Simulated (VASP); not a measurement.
The system is Nb3C5.

```
Nb C
1.0
     5.03818    0.00000    0.00000
     0.00000    5.03818    0.00000
     0.00000    0.00000    5.03818
Nb C
3 5
Direct
  0.50000 0.00000 0.00000
  0.00000 0.50000 0.00000
  0.00000 0.00000 0.50000
  0.00000 0.50000 0.50000
  0.50000 0.00000 0.50000
  0.50000 0.50000 0.00000
  0.00000 0.00000 0.00000
  0.50000 0.50000 0.50000
```

The cell was generated, and may not be a known phase.

- Program: VASP 6.6.1
- Task: relaxation of cell and atoms
- Functional: PBE
- Potentials or basis: VASP PAW PBE potentials, release 64 (Nb_sv, C)
- Cutoff: 600 eV
- k mesh: 3 × 3 × 3
- Occupations: gaussian, width 0.2 eV
- Spin: no spin polarisation

At the start: pressure -45.1 GPa; volume 15.99 Å³/atom.

How do energy, volume and symmetry change on relaxing?

Over 5 steps the energy falls by 1034.2 meV/atom and the volume is 10.82 Å³/atom (-32.3 %); space group Pm-3m (No. 221, to 0.1 Å) before and after.

The path:
| step | energy change (eV) | largest force (eV/Å) | pressure (GPa) | volume (Å³) |
| --- | --- | --- | --- | --- |
| 1 | 0.0000 | 0.0000 | -45.14 | 127.89 |
| 2 | 2.7175 | 0.0000 | 185.25 | 61.33 |
| 3 | -8.2164 | 0.0000 | -7.20 | 89.08 |
| 4 | -8.2672 | 0.0000 | -2.52 | 87.42 |
| 5 | -8.2738 | 0.0000 | 0.04 | 86.57 |

Final structure:
```
CELL_PARAMETERS angstrom
4.42377 0.00000 0.00000
0.00000 4.42377 0.00000
0.00000 0.00000 4.42377
ATOMIC_POSITIONS crystal
Nb 0.50000 0.00000 0.00000
Nb 0.00000 0.50000 0.00000
Nb 0.00000 0.00000 0.50000
C 0.00000 0.50000 0.50000
C 0.50000 0.00000 0.50000
C 0.50000 0.50000 0.00000
C 0.00000 0.00000 0.00000
C 0.50000 0.50000 0.50000
```

Caveat: the k points lie up to 0.47 Å⁻¹ apart in the final cell, too coarse for converged energies and pressures of a metal; the volume moved by over 15 % at a fixed basis, so the end points are rough; the highest band is partly filled, so the run has too few bands; an odd number of electrons without spin polarisation forces a metal; a magnetic or distorted state may lie lower.

Run time: the PBE cell relaxation behind this (8 atoms in its input) needed 4.7 min (wall time) on one MPI rank of Intel Xeon 8481C. Command: `mpirun -np 1 vasp_std > vasp.out`. The host was shared with other jobs, which can slow a run.
